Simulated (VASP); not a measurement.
# Mg (I4/mmm) in VASP: notebook

Mg is run at these levels: LDA; tasks: electric field gradients.

Program: VASP 6.6.1. These are calculated values, not measurements. Logs are shortened: lines on timing, memory, paths and dates and some standing lists are left out, and cuts for length are marked.

## (1) The cell of the first run

It takes space group I4/mmm (No. 139, tetragonal). The conventional cell has a = 3.174 Å, b = 3.174 Å, c = 4.623 Å, α = 90.00°, β = 90.00°, γ = 90.00°. Mg (site symmetry 4/mmm) has 12 Mg at 3.17 to 3.22 Å within 4.2 Å.

## (2) Electric field gradients, LDA (zz strain of +3 %)

Input file INCAR:

```
PREC = Accurate ; ENCUT = 520
EDIFF = 1E-8 ; ISMEAR = -1
SIGMA = 0.03 ; LREAL = False
LASPH = True ; NELM = 120
ALGO = Normal ; ISIF = 2
LWAVE = False ; LCHARG = False
GGA = CA ; LEFG = True
NBANDS = 7 ; GGA_COMPAT = False
```

Input file KPOINTS:

```
regular mesh
0
Gamma
  16 16 16
```

Input file POSCAR:

```
Mg
1.0
    0.0000000000      2.2442560000      2.3115836800
    2.2442560000      0.0000000000      2.3115836800
    2.2442560000      2.2442560000      0.0000000000
Mg
1
Direct
    0.0000000000      0.0000000000      0.0000000000
```

Potentials or basis: VASP PAW LDA potentials, release 64 (Mg).

Run with:

```
cat potpaw_LDA.64/Mg/POTCAR > POTCAR
mpirun -np 1 vasp_std > vasp.out
```

OUTCAR:

```text
PREC = Accurate
   ENCUT = 520
   EDIFF = 1E-8
   ISMEAR = -1
   LREAL = False
   LASPH = True
   NELM = 120
   ISIF = 2
   GGA = CA

 ion  position               nearest neighbor table
   1  0.000  0.000  0.000-

  LATTYP: Found a body centered tetragonal cell.
 ALAT       =     3.1738572726
 C/A-ratio  =     1.4566399692

  Lattice vectors:

 A1 = (  -2.2442560000,   0.0000000000,   2.3115836800)
 A2 = (   2.2442560000,   0.0000000000,   2.3115836800)
 A3 = (   0.0000000000,   2.2442560000,  -2.3115836800)

Analysis of symmetry for initial positions (statically):
=====================================================================
 Subroutine PRICEL returns:
 Original cell was already a primitive cell.

 Routine SETGRP: Setting up the symmetry group for a
 body centered tetragonal supercell.

 Subroutine GETGRP returns: Found 16 space group operations
 (whereof 16 operations were pure point group operations)
 out of a pool of 16 trial point group operations.

The static configuration has the point symmetry D_4h.

Analysis of symmetry for dynamics (positions and initial velocities):
=====================================================================
 Subroutine PRICEL returns:
 Original cell was already a primitive cell.

 Routine SETGRP: Setting up the symmetry group for a
 body centered tetragonal supercell.

 Subroutine GETGRP returns: Found 16 space group operations
 (whereof 16 operations were pure point group operations)
 out of a pool of 16 trial point group operations.

The dynamic configuration has the point symmetry D_4h.

 Subroutine INISYM returns: Found 16 space group operations
 (whereof 16 operations are pure point group operations),
 and found     1 'primitive' translations

----------------------------------------------------------------------------------------

                                     Primitive cell

  volume of cell :      23.2854

  direct lattice vectors                    reciprocal lattice vectors
     0.000000000  2.244256000  2.311583680    -0.222790983  0.222790983  0.216301925
     2.244256000  0.000000000  2.311583680     0.222790983 -0.222790983  0.216301925
     2.244256000  2.244256000  0.000000000     0.222790983  0.222790983 -0.216301925

  length of vectors
     3.221816895  3.221816895  3.173857273     0.382175571  0.382175571  0.382175571

  position of ions in fractional coordinates (direct lattice)
     0.000000000  0.000000000  0.000000000

  ion indices of the primitive-cell ions
   primitive index   ion index
                 1           1

----------------------------------------------------------------------------------------

 KPOINTS: regular mesh

Automatic generation of k-mesh.
 Grid dimensions read from file:
 generate k-points for:   16   16   16

 Generating k-lattice:

  Cartesian coordinates                     Fractional coordinates (reciprocal lattice)
    -0.013924436  0.013924436  0.013518870     0.062500000  0.000000000  0.000000000
     0.013924436 -0.013924436  0.013518870     0.000000000  0.062500000  0.000000000
     0.013924436  0.013924436 -0.013518870     0.000000000  0.000000000  0.062500000

  Length of vectors
     0.023885973  0.023885973  0.023885973

  Shift w.r.t. Gamma in fractional coordinates (k-lattice)
     0.000000000  0.000000000  0.000000000

 Subroutine IBZKPT returns following result:
 ===========================================

 Found    349 irreducible k-points:

 Following reciprocal coordinates:
            Coordinates               Weight
  0.000000  0.000000  0.000000      1.000000
  0.062500  0.000000  0.000000      8.000000
  0.125000  0.000000  0.000000      8.000000
  0.187500  0.000000  0.000000      8.000000
  0.250000  0.000000  0.000000      8.000000
  0.312500  0.000000  0.000000      8.000000
[... 16 lines left out ...]
 -0.125000  0.062500  0.000000      8.000000
 -0.062500  0.062500  0.000000      4.000000
 [... further k-points ...]
   k-points           NKPTS =    349   k-points in BZ     NKDIM =    349   number of bands    NBANDS=      7
   number of dos      NEDOS =    301   number of ions     NIONS =      1
   total plane-waves  NPLWV =  13824
   dimension x,y,z NGX =    24 NGY =   24 NGZ =   24
   dimension x,y,z NGXF=    48 NGYF=   48 NGZF=   48
   ions per type =               1
   NGX,Y,Z   is equivalent  to a cutoff of  12.38, 12.38, 12.57 a.u.
   NGXF,Y,Z  is equivalent  to a cutoff of  24.77, 24.77, 25.14 a.u.
 SYSTEM =  unknown system
   PREC   = accura    normal or accurate (medium, high low for compatibility)
   ISTART =      0    job   : 0-new  1-cont  2-samecut
   ICHARG =      2    charge: 1-file 2-atom 10-const
   ISPIN  =      1    spin polarized calculation?
   LNONCOLLINEAR =      F non collinear calculations
   LSORBIT =      F    spin-orbit coupling
   LASPH  =      T    aspherical Exc in radial PAW
   ENCUT  =  520.0 eV  38.22 Ry    6.18 a.u.   5.99  5.99  5.90*2*pi/ulx,y,z
   NELM   =    120;   NELMIN=  2; NELMDL= -5     # of ELM steps
   EDIFF  = 0.1E-07   stopping-criterion for ELM
   LREAL  =      F    real-space projection
   EDIFFG = 0.1E-06   stopping-criterion for IOM
   NSW    =      0    number of steps for IOM
   IBRION =     -1    ionic relax: 0-MD 1-quasi-New 2-CG
   NFREE  =      0    steps in history (QN), initial steepest desc. (CG)
   ISIF   =      2    stress and relaxation
   ISYM   =      2    0-nonsym 1-usesym 2-fastsym
   POTIM  = 0.5000    time-step for ionic-motion
   TEBEG  =    0.0;   TEEND  =   0.0 temperature during run
   PSTRESS=    0.0 pullay stress
   NELECT =       2.0000    total number of electrons
   NUPDOWN=      -1.0000    fix difference up-down
   EMIN   =  10.00;   EMAX   =-10.00  energy-range for DOS
   EFERMI =   0.00;   METHOD = LEGACY
   ISMEAR =    -1;   SIGMA  =   0.03  broadening in eV -4-tet -1-fermi 0-gaus
   EFERMI_NEDOS =   21; number of points for ismear=-14 and -15
   IALGO  =     38    algorithm
   IMIX   =      4    mixing-type and parameters
     AMIX     =   0.40;   BMIX     =  1.00
     AMIX_MAG =   1.60;   BMIX_MAG =  1.00
  volume/ion in A,a.u.               =      23.29       157.14
  Fermi-wavevector in a.u.,A,eV,Ry     =   0.722310  1.364967  7.098583  0.521731
  Thomas-Fermi vector in A             =   1.812239
   LORBIT       =      0    0 simple, 1 ext, 2 COOP (PROOUT), +10 PAW based schemes
   GGA     = CA    functional components
   LHFCALC =     F    Hartree Fock is set to
   AEXX    =    0.0000 exact exchange contribution
   IVDW    =     0    specifies the selected vdW correction
   LEPSILON=     F    determine dielectric tensor
   LRPA    =     F    only Hartree local field effects (RPA)
 non-spin polarized calculation
  energy-cutoff  :      520.00
  volume of cell :       23.29
 maximum number of plane-waves:       644
   NGX = 11   NGY = 11   NGZ = 11

 number of electron       2.0000000 magnetization

 Free energy of the ion-electron system (eV)
  ---------------------------------------------------
  ext. energy  EPLUGINS =         0.00000000
  ---------------------------------------------------
  free energy    TOTEN  =        -1.78087646 eV

  energy without entropy =       -1.77936856  energy(sigma->0) =       -1.78012251

 E-fermi :   2.3865     XC(G=0):  -8.6343

 val. band max:        2.3815071498   @ k =  -0.3750   0.3750   0.0625
 cond. band min:       2.3867455066   @ k =  -0.3750   0.2500   0.1875
 fundamental gap:      0.0052383568
 Fermi energy:         2.3864973024

 k-point     1 :       0.0000    0.0000    0.0000
  band No.  band energies     occupation
      1      -4.4626      2.00000
      2      14.4654      0.00000
      3      14.6876      0.00000
      4      14.6876      0.00000
      5      16.3028      0.00000
      6      16.3028      0.00000
      7      16.3748      0.00000

 k-point     2 :       0.0625    0.0000    0.0000
  band No.  band energies     occupation
      1      -4.3766      2.00000
      2      13.2185      0.00000
      3      14.3091      0.00000
      4      14.4708      0.00000
      5      16.4958      0.00000
      6      16.6634      0.00000
      7      16.7294      0.00000
[... 201 lines left out ...]
 k-point    23 :      -0.1250    0.0625    0.0000
  band No.  band energies     occupation
      1      -3.9106      2.00000
      2      10.4868      0.00000
      3      12.2230      0.00000
      4      14.9059      0.00000
      5      16.8168      0.00000
      6      17.0168      0.00000
      7      17.8316      0.00000

 k-point    24 :      -0.0625    0.0625    0.0000
  band No.  band energies     occupation
      1      -4.2291      2.00000
      2      12.3205      0.00000
      3      12.9228      0.00000
      4      14.9138      0.00000
      5      16.4726      0.00000
      6      16.8552      0.00000
      7      17.3363      0.00000

 [... further k-points ...]

------------------------ aborting loop because EDIFF is reached ----------------------------------------

  FORCE on cell =-STRESS in cart. coord.  units (eV):
  Direction    XX          YY          ZZ          XY          YZ          ZX
  --------------------------------------------------------------------------------------
  -------------------------------------------------------------------------------------
  Total       -0.3665234     -0.3665234     -0.3990874      0.0000000      0.0000000      0.0000000
  in kB      -25.2190030    -25.2190030    -27.4595991      0.0000000      0.0000000      0.0000000
  external PRESSURE =     -25.9658683 kB  Pullay stress =       0.0000000 kB

 VOLUME and BASIS-vectors are now :
 -----------------------------------------------------------------------------
  energy-cutoff  :      520.00
  volume of cell :       23.29
      direct lattice vectors                 reciprocal lattice vectors
     0.000000000  2.244256000  2.311583680    -0.222790983  0.222790983  0.216301925
     2.244256000  0.000000000  2.311583680     0.222790983 -0.222790983  0.216301925
     2.244256000  2.244256000  0.000000000     0.222790983  0.222790983 -0.216301925

 POSITION                                       TOTAL-FORCE (eV/Angst)
 -----------------------------------------------------------------------------------
      0.00000      0.00000      0.00000        -0.000000      0.000000      0.000000
 -----------------------------------------------------------------------------------
    total drift:                                0.000000     -0.000000     -0.000000

  FREE ENERGIE OF THE ION-ELECTRON SYSTEM (eV)
  ---------------------------------------------------
  free  energy   TOTEN  =        -1.7808764648 eV

  energy  without entropy=       -1.7793685648  energy(sigma->0) =       -1.78012251

 Electric field gradients (V/A^2)
---------------------------------------------------------------------
 ion       V_xx      V_yy      V_zz      V_xy      V_xz      V_yz
---------------------------------------------------------------------
   1       0.387     0.387    -0.773    -0.000    -0.000    -0.000
---------------------------------------------------------------------

 Electric field gradients after diagonalization (V/A^2)
 (convention: |V_zz| > |V_xx| > |V_yy|)
----------------------------------------------------------------------
 ion       V_xx      V_yy      V_zz     asymmetry (V_yy - V_xx)/ V_zz
----------------------------------------------------------------------
   1       0.387     0.387    -0.773       0.000
----------------------------------------------------------------------

           NMR quadrupolar parameters

 Cq : quadrupolar parameter    Cq=e*Q*V_zz/h
 eta: asymmetry parameters     (V_yy - V_xx)/ V_zz
 Q  : nuclear electric quadrupole moment in mb (millibarn)
----------------------------------------------------------------------
 ion       Cq(MHz)       eta       Q (mb)
----------------------------------------------------------------------
   1      -0.002       0.000       1.000
----------------------------------------------------------------------
```

Wall time 19 s (1 thread of Intel Xeon 8481C, shared host); peak memory 0.17 GiB.

What came out:

* Free energy: -1.7809 eV
* Pressure: -2.6 GPa
* Band gap on the k mesh: zero (bands 1 and 2 overlap by 2.82 eV)
* Largest electric field gradient by atom: Mg -0.8 V/Å²

Electric field gradients, principal values (V/Å²):
```csv
atom,least,middle,greatest (by size)
1 Mg,0.387,0.387,-0.773
```

Caveat: the cell differs from its parent crystal (zz strain of +3 %); without QUAD_EFG the Cq values of the log hold for a quadrupole moment of 1 mb, not for the nuclei.

## (3) Electric field gradients, LDA (zz strain of +1 %)

Input file INCAR:

```
ALGO = Normal
EDIFF = 1E-8
ENCUT = 520
GGA_COMPAT = F
ISIF = 2
ISMEAR = -1
LASPH = T
LCHARG = F
LEFG = T
LREAL = F
LWAVE = F
NBANDS = 7
NELM = 120
PREC = Accurate
SIGMA = 0.03
```

Input file KPOINTS:

```
k-points
0
Gamma
  16 16 16
```

Input file POSCAR:

```
Mg
1.0
    0.0000000000      2.2442560000      2.2666985600
    2.2442560000      0.0000000000      2.2666985600
    2.2442560000      2.2442560000      0.0000000000
Mg
1
Direct
    0.0000000000      0.0000000000      0.0000000000
```

Potentials or basis: VASP PAW LDA potentials, release 64 (Mg).

Run with:

```
cat potpaw_LDA.64/Mg/POTCAR > POTCAR
mpirun -np 1 vasp_std > vasp.out
```

OUTCAR:

```text
EDIFF = 1E-8
   ENCUT = 520
   ISIF = 2
   ISMEAR = -1
   LASPH = T
   LREAL = F
   NELM = 120
   PREC = Accurate

 ion  position               nearest neighbor table
   1  0.000  0.000  0.000-

  LATTYP: Found a body centered tetragonal cell.
 ALAT       =     3.1738572726
 C/A-ratio  =     1.4283556980

  Lattice vectors:

 A1 = (  -2.2442560000,   0.0000000000,   2.2666985600)
 A2 = (   2.2442560000,   0.0000000000,   2.2666985600)
 A3 = (   0.0000000000,   2.2442560000,  -2.2666985600)

Analysis of symmetry for initial positions (statically):
=====================================================================
 Subroutine PRICEL returns:
 Original cell was already a primitive cell.

 Routine SETGRP: Setting up the symmetry group for a
 body centered tetragonal supercell.

 Subroutine GETGRP returns: Found 16 space group operations
 (whereof 16 operations were pure point group operations)
 out of a pool of 16 trial point group operations.

The static configuration has the point symmetry D_4h.

Analysis of symmetry for dynamics (positions and initial velocities):
=====================================================================
 Subroutine PRICEL returns:
 Original cell was already a primitive cell.

 Routine SETGRP: Setting up the symmetry group for a
 body centered tetragonal supercell.

 Subroutine GETGRP returns: Found 16 space group operations
 (whereof 16 operations were pure point group operations)
 out of a pool of 16 trial point group operations.

The dynamic configuration has the point symmetry D_4h.

 Subroutine INISYM returns: Found 16 space group operations
[... 150 lines left out ...]
  band No.  band energies     occupation
      1      -4.4456      2.00000
      2      14.7754      0.00000
      3      14.8501      0.00000
      4      14.8501      0.00000
      5      16.6394      0.00000
      6      16.6394      0.00000
      7      16.6637      0.00000
[... 221 lines left out ...]
 k-point    24 :      -0.0625    0.0625    0.0000
  band No.  band energies     occupation
      1      -4.2121      2.00000
      2      12.5223      0.00000
      3      13.2457      0.00000
      4      15.0766      0.00000
      5      16.8085      0.00000
      6      17.1237      0.00000
      7      17.6676      0.00000

 [... further k-points ...]

------------------------ aborting loop because EDIFF is reached ----------------------------------------

  FORCE on cell =-STRESS in cart. coord.  units (eV):
  Direction    XX          YY          ZZ          XY          YZ          ZX
  --------------------------------------------------------------------------------------
  -------------------------------------------------------------------------------------
  Total       -0.2898814     -0.2898814     -0.2698293      0.0000000      0.0000000     -0.0000000
  in kB      -20.3405360    -20.3405360    -18.9335134      0.0000000      0.0000000     -0.0000000
  external PRESSURE =     -19.8715285 kB  Pullay stress =       0.0000000 kB

 VOLUME and BASIS-vectors are now :
 -----------------------------------------------------------------------------
  energy-cutoff  :      520.00
  volume of cell :       22.83
      direct lattice vectors                 reciprocal lattice vectors
     0.000000000  2.244256000  2.266698560    -0.222790983  0.222790983  0.220585132
     2.244256000  0.000000000  2.266698560     0.222790983 -0.222790983  0.220585132
     2.244256000  2.244256000  0.000000000     0.222790983  0.222790983 -0.220585132

 POSITION                                       TOTAL-FORCE (eV/Angst)
 -----------------------------------------------------------------------------------
      0.00000      0.00000      0.00000         0.000000     -0.000000      0.000000
 -----------------------------------------------------------------------------------
    total drift:                                0.000000     -0.000000     -0.000000

  FREE ENERGIE OF THE ION-ELECTRON SYSTEM (eV)
  ---------------------------------------------------
  free  energy   TOTEN  =        -1.7874964747 eV

  energy  without entropy=       -1.7860073587  energy(sigma->0) =       -1.78675192

 Electric field gradients (V/A^2)
---------------------------------------------------------------------
 ion       V_xx      V_yy      V_zz      V_xy      V_xz      V_yz
---------------------------------------------------------------------
   1       0.246     0.246    -0.492     0.000    -0.000    -0.000
---------------------------------------------------------------------

 Electric field gradients after diagonalization (V/A^2)
 (convention: |V_zz| > |V_xx| > |V_yy|)
----------------------------------------------------------------------
 ion       V_xx      V_yy      V_zz     asymmetry (V_yy - V_xx)/ V_zz
----------------------------------------------------------------------
   1       0.246     0.246    -0.492       0.000
----------------------------------------------------------------------

           NMR quadrupolar parameters

 Cq : quadrupolar parameter    Cq=e*Q*V_zz/h
 eta: asymmetry parameters     (V_yy - V_xx)/ V_zz
 Q  : nuclear electric quadrupole moment in mb (millibarn)
----------------------------------------------------------------------
 ion       Cq(MHz)       eta       Q (mb)
----------------------------------------------------------------------
   1      -0.001       0.000       1.000
----------------------------------------------------------------------
```

OSZICAR:

```text
N       E                     dE             d eps       ncg     rms          rms(c)
DAV:   1    -0.118940800111E+01   -0.11894E+01   -0.79632E+02  5257   0.193E+02
DAV:   2    -0.179565129732E+01   -0.60624E+00   -0.57819E+00  6503   0.106E+01
DAV:   3    -0.179789723462E+01   -0.22459E-02   -0.22437E-02  6517   0.720E-01
DAV:   4    -0.179789951662E+01   -0.22820E-05   -0.22821E-05  7259   0.181E-02
DAV:   5    -0.179789951734E+01   -0.71580E-09   -0.76571E-09  6566   0.255E-04    0.640E-01
DAV:   6    -0.179205967939E+01    0.58398E-02   -0.52415E-04  6335   0.995E-02    0.406E-01
DAV:   7    -0.178749959795E+01    0.45601E-02   -0.18089E-03  5957   0.182E-01    0.217E-02
DAV:   8    -0.178749683620E+01    0.27618E-05   -0.90687E-06  7406   0.161E-02    0.468E-03
DAV:   9    -0.178749647591E+01    0.36029E-06   -0.22984E-07  6706   0.200E-03    0.569E-04
DAV:  10    -0.178749647470E+01    0.12093E-08   -0.14122E-09  6881   0.214E-04
   1 F= -.17874965E+01 E0= -.17867519E+01  d E =-.148912E-02
```

stdout:

```text
POSCAR found type information on POSCAR Mg
 POSCAR found :  1 types and       1 ions
 scaLAPACK will be used
 LDA part: xc-table for (Slater(with rela. corr.)+CA(PZ))
 , standard interpolation
 POSCAR, INCAR and KPOINTS ok, starting setup
 FFT: planning ... GRIDC
 FFT: planning ... GRID_SOFT
 FFT: planning ... GRID
 WAVECAR not read
 entering main loop
ion   1
```

Wall time 22 s (1 thread of Intel Xeon (Emerald Rapids), shared host); peak memory 0.17 GiB.

Results:

```
Free energy                             : -1.7875 eV
Pressure                                : -2.0 GPa
Band gap on the k mesh                  : zero (bands 1 and 2 overlap by 2.80 eV)
Largest electric field gradient by atom : Mg -0.5 V/Å²
```

Stress tensor (GPa, compression positive):
```
-2.03  0.00  0.00
 0.00 -2.03  0.00
 0.00  0.00 -1.89
```

Electric field gradients, principal values (V/Å²):
```tsv
atom	least	middle	greatest (by size)
1 Mg	0.246	0.246	-0.492
```

Caveat: the cell differs from its parent crystal (zz strain of +1 %); without QUAD_EFG the Cq values of the log hold for a quadrupole moment of 1 mb, not for the nuclei.

The gap in the log of VASP goes by the Fermi energy; the results here count the filled bands.